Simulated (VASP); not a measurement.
# GaAs (R3m) in VASP: notebook

GaAs is run at these levels: PBE, r2SCAN; tasks: single point.

All numbers are computed with VASP 6.6.1; they aren't measurements. Logs are shortened: lines on timing, memory, paths and dates and some standing lists are left out, and cuts for length are marked.

### 1 The cell of the first run

It takes space group R3m (No. 160, trigonal). Conventional cell: a = 4.007 Å, b = 4.007 Å, c = 9.923 Å, α = 90.00°, β = 90.00°, γ = 120.00°. Ga (site symmetry 3m) has 4 As at 2.46 to 2.47 Å within 3.2 Å. Within 3.2 Å of As (site symmetry 3m) lie 4 Ga at 2.46 to 2.47 Å.

### 2 Single point, PBE (strain along [111] +1.1%)

Contents of INCAR:

```
SYSTEM = GaAs
PREC = Accurate
ENCUT = 500
EDIFF = 1E-6
ISMEAR = -1
SIGMA = 0.02
LREAL = .FALSE.
LASPH = .TRUE.
NELM = 120
ALGO = Normal
ISIF = 2
LWAVE = .FALSE.
LCHARG = .TRUE.
GGA = PE
LELF = .TRUE.
LVHAR = .TRUE.
NBANDS = 16
GGA_COMPAT = .FALSE.
```

Contents of KPOINTS:

```
regular mesh
0
G
  8 8 8
  0 0 0
```

Contents of POSCAR:

```
GaAs
1.0
    0.0209648297      2.8540499245      2.8540499245
    2.8540499245      0.0209648297      2.8540499245
    2.8540499245      2.8540499245      0.0209648297
Ga As
1 1
Direct
    0.0004494528      0.0004494528      0.0004494528
    0.2495505472      0.2495505472      0.2495505472
```

Potentials or basis: VASP PAW PBE potentials, release 64 (Ga_d, As).

Started as:

```console
$ cat potpaw_PBE.64/Ga_d/POTCAR potpaw_PBE.64/As/POTCAR > POTCAR
$ mpirun -np 1 vasp_std > vasp.out
```

OUTCAR:

```text
SYSTEM = GaAs
   PREC = Accurate
   ENCUT = 500
   EDIFF = 1E-6
   ISMEAR = -1
   LREAL = .FALSE.
   LASPH = .TRUE.
   NELM = 120
   ISIF = 2
   GGA = PE

 ion  position               nearest neighbor table
   1  0.000  0.000  0.000-   2 2.46   2 2.46   2 2.46   2 2.47
   2  0.250  0.250  0.250-   1 2.46   1 2.46   1 2.46   1 2.47

  LATTYP: Found a trigonal (rhomboedric) cell.
 ALAT       =     4.0362905578
 COS(alpha) =     0.5073319548

  Lattice vectors:

 A1 = (   0.0209648297,   2.8540499245,   2.8540499245)
 A2 = (   2.8540499245,   0.0209648297,   2.8540499245)
 A3 = (   2.8540499245,   2.8540499245,   0.0209648297)

Analysis of symmetry for initial positions (statically):
=====================================================================
 Subroutine PRICEL returns:
 Original cell was already a primitive cell.

 Routine SETGRP: Setting up the symmetry group for a
 trigonal (rhombohedral) supercell.

 Subroutine GETGRP returns: Found  6 space group operations
 (whereof  6 operations were pure point group operations)
 out of a pool of 12 trial point group operations.

The static configuration has the point symmetry C_3v.

Analysis of symmetry for dynamics (positions and initial velocities):
=====================================================================
 Subroutine PRICEL returns:
 Original cell was already a primitive cell.

 Routine SETGRP: Setting up the symmetry group for a
 trigonal (rhombohedral) supercell.

 Subroutine GETGRP returns: Found  6 space group operations
 (whereof  6 operations were pure point group operations)
 out of a pool of 12 trial point group operations.

The dynamic configuration has the point symmetry C_3v.

 Subroutine INISYM returns: Found  6 space group operations
 (whereof  6 operations are pure point group operations),
 and found     1 'primitive' translations

----------------------------------------------------------------------------------------

                                     Primitive cell

  volume of cell :      45.9836

  direct lattice vectors                    reciprocal lattice vectors
     0.020964830  2.854049924  2.854049924    -0.177131880  0.175840221  0.175840221
     2.854049924  0.020964830  2.854049924     0.175840221 -0.177131880  0.175840221
     2.854049924  2.854049924  0.020964830     0.175840221  0.175840221 -0.177131880

  length of vectors
     4.036290558  4.036290558  4.036290558     0.305311758  0.305311758  0.305311758

  position of ions in fractional coordinates (direct lattice)
     0.000449453  0.000449453  0.000449453
     0.249550547  0.249550547  0.249550547

  ion indices of the primitive-cell ions
   primitive index   ion index
                 1           1
                 2           2

----------------------------------------------------------------------------------------

 KPOINTS: regular mesh

Automatic generation of k-mesh.
 Grid dimensions read from file:
 generate k-points for:    8    8    8

 Generating k-lattice:

  Cartesian coordinates                     Fractional coordinates (reciprocal lattice)
    -0.022141485  0.021980028  0.021980028     0.125000000  0.000000000  0.000000000
     0.021980028 -0.022141485  0.021980028     0.000000000  0.125000000  0.000000000
     0.021980028  0.021980028 -0.022141485     0.000000000  0.000000000  0.125000000

  Length of vectors
     0.038163970  0.038163970  0.038163970

  Shift w.r.t. Gamma in fractional coordinates (k-lattice)
     0.000000000  0.000000000  0.000000000

 Subroutine IBZKPT returns following result:
 ===========================================

 Found     65 irreducible k-points:

 Following reciprocal coordinates:
            Coordinates               Weight
  0.000000  0.000000  0.000000      1.000000
  0.125000  0.000000  0.000000      6.000000
  0.250000  0.000000  0.000000      6.000000
  0.375000  0.000000 -0.000000      6.000000
  0.500000  0.000000  0.000000      3.000000
  0.125000  0.125000  0.000000      6.000000
[... 16 lines left out ...]
  0.250000  0.125000  0.125000      6.000000
  0.375000  0.125000  0.125000      6.000000
 [... further k-points ...]
   k-points           NKPTS =     65   k-points in BZ     NKDIM =     65   number of bands    NBANDS=     16
   number of dos      NEDOS =    301   number of ions     NIONS =      2
   total plane-waves  NPLWV =  27000
   dimension x,y,z NGX =    30 NGY =   30 NGZ =   30
   dimension x,y,z NGXF=    60 NGYF=   60 NGZF=   60
   ions per type =               1   1
   NGX,Y,Z   is equivalent  to a cutoff of  12.36, 12.36, 12.36 a.u.
   NGXF,Y,Z  is equivalent  to a cutoff of  24.71, 24.71, 24.71 a.u.
 SYSTEM =  GaAs
   PREC   = accura    normal or accurate (medium, high low for compatibility)
   ISTART =      0    job   : 0-new  1-cont  2-samecut
   ICHARG =      2    charge: 1-file 2-atom 10-const
   ISPIN  =      1    spin polarized calculation?
   LNONCOLLINEAR =      F non collinear calculations
   LSORBIT =      F    spin-orbit coupling
   LASPH  =      T    aspherical Exc in radial PAW
   ENCUT  =  500.0 eV  36.75 Ry    6.06 a.u.   7.36  7.36  7.36*2*pi/ulx,y,z
   NELM   =    120;   NELMIN=  2; NELMDL= -5     # of ELM steps
   EDIFF  = 0.1E-05   stopping-criterion for ELM
   LREAL  =      F    real-space projection
   EDIFFG = 0.1E-04   stopping-criterion for IOM
   NSW    =      0    number of steps for IOM
   IBRION =     -1    ionic relax: 0-MD 1-quasi-New 2-CG
   NFREE  =      0    steps in history (QN), initial steepest desc. (CG)
   ISIF   =      2    stress and relaxation
   ISYM   =      2    0-nonsym 1-usesym 2-fastsym
   POTIM  = 0.5000    time-step for ionic-motion
   TEBEG  =    0.0;   TEEND  =   0.0 temperature during run
   PSTRESS=    0.0 pullay stress
   NELECT =      18.0000    total number of electrons
   NUPDOWN=      -1.0000    fix difference up-down
   EMIN   =  10.00;   EMAX   =-10.00  energy-range for DOS
   EFERMI =   0.00;   METHOD = LEGACY
   ISMEAR =    -1;   SIGMA  =   0.02  broadening in eV -4-tet -1-fermi 0-gaus
   EFERMI_NEDOS =   21; number of points for ismear=-14 and -15
   IALGO  =     38    algorithm
   IMIX   =      4    mixing-type and parameters
     AMIX     =   0.40;   BMIX     =  1.00
     AMIX_MAG =   1.60;   BMIX_MAG =  1.00
  volume/ion in A,a.u.               =      22.99       155.16
  Fermi-wavevector in a.u.,A,eV,Ry     =   1.197562  2.263064 19.512860  1.434155
  Thomas-Fermi vector in A             =   2.333474
   LORBIT       =      0    0 simple, 1 ext, 2 COOP (PROOUT), +10 PAW based schemes
   GGA     = PE    functional components
   LHFCALC =     F    Hartree Fock is set to
   AEXX    =    0.0000 exact exchange contribution
   IVDW    =     0    specifies the selected vdW correction
   LEPSILON=     F    determine dielectric tensor
   LRPA    =     F    only Hartree local field effects (RPA)
 non-spin polarized calculation
  energy-cutoff  :      500.00
  volume of cell :       45.98
 maximum number of plane-waves:      1191
 NGX is ok and might be reduce to    30
   NGX = 15   NGY = 15   NGZ = 15

 number of electron      17.9999988 magnetization

 Free energy of the ion-electron system (eV)
  ---------------------------------------------------
  ext. energy  EPLUGINS =         0.00000000
  ---------------------------------------------------
  free energy    TOTEN  =        -8.25982088 eV

  energy without entropy =       -8.25982060  energy(sigma->0) =       -8.25982074

 E-fermi :   3.9818     XC(G=0):  -9.5083

 val. band max:        3.7953320149   @ k =   0.0000   0.0000   0.0000
 cond. band min:       4.1542003188   @ k =   0.0000   0.0000   0.0000
 fundamental gap:      0.3588683039
 Fermi energy:         3.9817826972

 k-point     1 :       0.0000    0.0000    0.0000
  band No.  band energies     occupation
      1     -11.0099      2.00000
      2     -11.0099      2.00000
      3     -11.0096      2.00000
      4     -10.9349      2.00000
      5     -10.9349      2.00000
      6      -8.8315      2.00000
[... 8 lines left out ...]
     15      13.8478      0.00000
     16      13.8478      0.00000

 k-point     2 :       0.1250    0.0000    0.0000
  band No.  band energies     occupation
      1     -11.0223      2.00000
      2     -11.0065      2.00000
      3     -11.0062      2.00000
      4     -10.9351      2.00000
      5     -10.9350      2.00000
      6      -8.6525      2.00000
[... 8 lines left out ...]
     15      12.9766      0.00000
     16      13.0272      0.00000

 k-point     3 :       0.2500    0.0000    0.0000
  band No.  band energies     occupation
      1     -11.0499      2.00000
      2     -10.9992      2.00000
      3     -10.9989      2.00000
      4     -10.9348      2.00000
      5     -10.9343      2.00000
      6      -8.1526      2.00000
[... 8 lines left out ...]
     15      12.7197      0.00000
     16      12.8196      0.00000

 k-point     4 :       0.3750    0.0000   -0.0000
  band No.  band energies     occupation
      1     -11.0748      2.00000
      2     -10.9935      2.00000
      3     -10.9930      2.00000
      4     -10.9330      2.00000
      5     -10.9320      2.00000
      6      -7.4848      2.00000
[... 8 lines left out ...]
     15      13.8275      0.00000
     16      13.9990      0.00000

 k-point     5 :       0.5000    0.0000    0.0000
  band No.  band energies     occupation
      1     -11.0846      2.00000
      2     -10.9916      2.00000
      3     -10.9911      2.00000
      4     -10.9317      2.00000
      5     -10.9305      2.00000
      6      -7.1063      2.00000
[... 8 lines left out ...]
     15      15.4338      0.00000
     16      15.6796      0.00000

 k-point     6 :       0.1250    0.1250    0.0000
  band No.  band energies     occupation
      1     -11.0292      2.00000
      2     -11.0034      2.00000
      3     -11.0031      2.00000
      4     -10.9376      2.00000
      5     -10.9331      2.00000
      6      -8.5944      2.00000
[... 8 lines left out ...]
     15      12.5892      0.00000
     16      14.0970      0.00000

 k-point     7 :       0.2500    0.1250    0.0000
  band No.  band energies     occupation
      1     -11.0510      2.00000
      2     -10.9974      2.00000
      3     -10.9955      2.00000
      4     -10.9397      2.00000
      5     -10.9316      2.00000
      6      -8.2012      2.00000
[... 8 lines left out ...]
     15      13.7947      0.00000
     16      13.9055      0.00000

 k-point     8 :       0.3750    0.1250   -0.0000
  band No.  band energies     occupation
      1     -11.0738      2.00000
      2     -10.9923      2.00000
      3     -10.9890      2.00000
      4     -10.9388      2.00000
      5     -10.9302      2.00000
      6      -7.5731      2.00000
[... 8 lines left out ...]
     15      13.8739      0.00000
     16      14.6805      0.00000

 k-point     9 :       0.5000    0.1250    0.0000
  band No.  band energies     occupation
      1     -11.0865      2.00000
      2     -10.9898      2.00000
      3     -10.9867      2.00000
      4     -10.9351      2.00000
      5     -10.9306      2.00000
      6      -7.0357      2.00000
[... 8 lines left out ...]
     15      14.9797      0.00000
     16      15.5167      0.00000
[... 172 lines left out ...]
 k-point    19 :       0.5000    0.3750   -0.0000
  band No.  band energies     occupation
      1     -11.1081      2.00000
      2     -10.9705      2.00000
      3     -10.9666      2.00000
      4     -10.9540      2.00000
      5     -10.9247      2.00000
      6      -6.5526      2.00000
[... 8 lines left out ...]
     15      16.1156      0.00000
     16      16.5210      0.00000

 k-point    20 :      -0.3750    0.3750    0.0000
  band No.  band energies     occupation
      1     -11.1034      2.00000
      2     -10.9770      2.00000
      3     -10.9695      2.00000
      4     -10.9476      2.00000
      5     -10.9287      2.00000
      6      -6.4306      2.00000
[... 8 lines left out ...]
     15      14.2290      0.00000
     16      17.8386      0.00000

 k-point    21 :       0.5000    0.5000    0.0000
  band No.  band energies     occupation
      1     -11.1141      2.00000
      2     -10.9643      2.00000
      3     -10.9631      2.00000
      4     -10.9586      2.00000
      5     -10.9228      2.00000
      6      -6.4033      2.00000
[... 8 lines left out ...]
     15      16.8528      0.00000
     16      16.9899      0.00000

 k-point    22 :       0.1250    0.1250    0.1250
  band No.  band energies     occupation
      1     -11.0214      2.00000
      2     -11.0066      2.00000
      3     -11.0066      2.00000
      4     -10.9350      2.00000
      5     -10.9350      2.00000
      6      -8.6573      2.00000
[... 8 lines left out ...]
     15      13.0395      0.00000
     16      13.0395      0.00000

 k-point    23 :       0.2500    0.1250    0.1250
  band No.  band energies     occupation
      1     -11.0391      2.00000
      2     -11.0029      2.00000
      3     -10.9995      2.00000
      4     -10.9368      2.00000
      5     -10.9337      2.00000
      6      -8.3732      2.00000
[... 8 lines left out ...]
     15      12.9389      0.00000
     16      13.4076      0.00000

 k-point    24 :       0.3750    0.1250    0.1250
  band No.  band energies     occupation
      1     -11.0640      2.00000
      2     -10.9951      2.00000
      3     -10.9929      2.00000
      4     -10.9365      2.00000
      5     -10.9330      2.00000
      6      -7.8057      2.00000
[... 8 lines left out ...]
     15      13.3721      0.00000
     16      14.6926      0.00000

 [... further k-points ...]
[... 5 lines left out ...]
  --------------------------------------------------------------------------------------
  -------------------------------------------------------------------------------------
  Total        0.6148350      0.6148350      0.6148350     -0.1184073     -0.1184073     -0.1184073
  in kB       21.4223062     21.4223062     21.4223062     -4.1255893     -4.1255893     -4.1255893
  external PRESSURE =      21.4223062 kB  Pullay stress =       0.0000000 kB

 VOLUME and BASIS-vectors are now :
 -----------------------------------------------------------------------------
  energy-cutoff  :      500.00
  volume of cell :       45.98
      direct lattice vectors                 reciprocal lattice vectors
     0.020964830  2.854049924  2.854049924    -0.177131880  0.175840221  0.175840221
     2.854049924  0.020964830  2.854049924     0.175840221 -0.177131880  0.175840221
     2.854049924  2.854049924  0.020964830     0.175840221  0.175840221 -0.177131880

 POSITION                                       TOTAL-FORCE (eV/Angst)
 -----------------------------------------------------------------------------------
      0.00257      0.00257      0.00257         0.005644      0.005644      0.005644
      1.42969      1.42969      1.42969        -0.005644     -0.005644     -0.005644
 -----------------------------------------------------------------------------------
    total drift:                                0.000159      0.000159      0.000159

  FREE ENERGIE OF THE ION-ELECTRON SYSTEM (eV)
  ---------------------------------------------------
  free  energy   TOTEN  =        -8.2598208774 eV

  energy  without entropy=       -8.2598205961  energy(sigma->0) =       -8.25982074
```

Run time: 40 s. Hardware: 1 thread of Intel Xeon Platinum 8259CL at 2.50GHz (Skylake/Cascade Lake), shared host; peak memory 0.2 GiB.

Results:

* Free energy: -8.2598 eV
* Pressure: 2.1 GPa
* Largest force: 0.010 eV/Å
* Band gap on the k mesh: 0.36 eV, direct

Forces in eV/Å, atoms in the order of the input:
```
Ga   0.006  0.006  0.006
As  -0.006 -0.006 -0.006
```

Levels at points of the mesh, in eV from the valence-band top:
```csv
k point,band 5,band 6,band 7,band 8,band 9,band 10,band 11,band 12,band 13,band 14
"(0.00, 0.00, 0.00)",-14.73,-12.63,-0.08,0.00,0.00,0.36,3.62,3.74,3.74,7.51
"(0.50, 0.00, 0.00)",-14.73,-10.90,-6.56,-1.18,-1.14,0.89,4.56,4.61,7.69,10.26
"(0.50, 0.50, 0.00)",-14.72,-10.20,-6.76,-2.68,-2.60,1.45,1.65,9.98,10.00,10.81
"(0.50, 0.50, 0.50)",-14.73,-10.96,-6.59,-1.09,-1.09,1.03,4.65,4.65,7.76,10.18
```

Caveat: the cell differs from its parent crystal (strain along [111] +1.1%).

### 3 Single point, r2SCAN (strain along [111] +1.1%)

POSCAR is that of step 2.

Contents of INCAR.step1:

```
  PREC = Accurate
  ENCUT = 550
  ISMEAR = 0
  SIGMA = 0.01
  LREAL = F
  LASPH = T
  NELM = 120
  NBANDS = 16
  GGA = PE
  ALGO = Normal
  EDIFF = 1E-5
  LWAVE = T
  LCHARG = F
  GGA_COMPAT = F
```

Contents of INCAR.step2:

```
  PREC = Accurate
  ENCUT = 550
  EDIFF = 1E-6
  ISMEAR = 0
  SIGMA = 0.01
  LREAL = F
  LASPH = T
  NELM = 120
  ALGO = Normal
  ISIF = 2
  LWAVE = F
  LCHARG = F
  METAGGA = R2SCAN
  LMIXTAU = T
  NBANDS = 16
  ISTART = 1
  GGA_COMPAT = F
```

Contents of KPOINTS:

```
regular mesh
0
Gamma
  8 8 8
```

Potentials or basis: VASP PAW PBE potentials, release 64 (Ga_d, As).

Started as:

```console
$ cat potpaw_PBE.64/Ga_d/POTCAR potpaw_PBE.64/As/POTCAR > POTCAR
$ cp INCAR.step1 INCAR
$ mpirun -np 1 vasp_std > vasp.out
$ cp INCAR.step2 INCAR
$ mpirun -np 1 vasp_std > vasp.out
```

Wall time 2 min (1 thread of Intel Xeon Platinum 8259CL at 2.50GHz (Skylake/Cascade Lake), shared host); peak memory 0.22 GiB.

The run converged. Its results:

```yaml
Free_energy: -27.0508 eV
Pressure: -0.7 GPa
Band_gap_on_the_k_mesh: 0.82 eV, direct
```

Forces in eV/Å, atoms in the order of the input:
```
Ga  -0.001 -0.001 -0.001
As   0.001  0.001  0.001
```

Stress tensor (GPa, compression positive):
```
-0.67 -0.44 -0.44
-0.44 -0.67 -0.44
-0.44 -0.44 -0.67
```

Levels at points of the mesh, in eV from the valence-band top:
| k point | band 7 | band 8 | band 9 | band 10 | band 11 | band 12 |
| --- | --- | --- | --- | --- | --- | --- |
| (0.00, 0.00, 0.00) | -0.08 | 0.00 | 0.00 | 0.82 | 3.93 | 4.05 |
| (0.50, 0.00, 0.00) | -6.74 | -1.22 | -1.18 | 1.24 | 4.91 | 4.96 |
| (0.50, 0.50, 0.00) | -6.94 | -2.78 | -2.70 | 1.74 | 1.95 | 10.67 |
| (0.50, 0.50, 0.50) | -6.76 | -1.13 | -1.13 | 1.39 | 5.01 | 5.01 |

Caveat: the cell differs from its parent crystal (strain along [111] +1.1%); the PAW data sets were made with another functional, which shifts forces and pressure a little. A k mesh can miss the band edges.
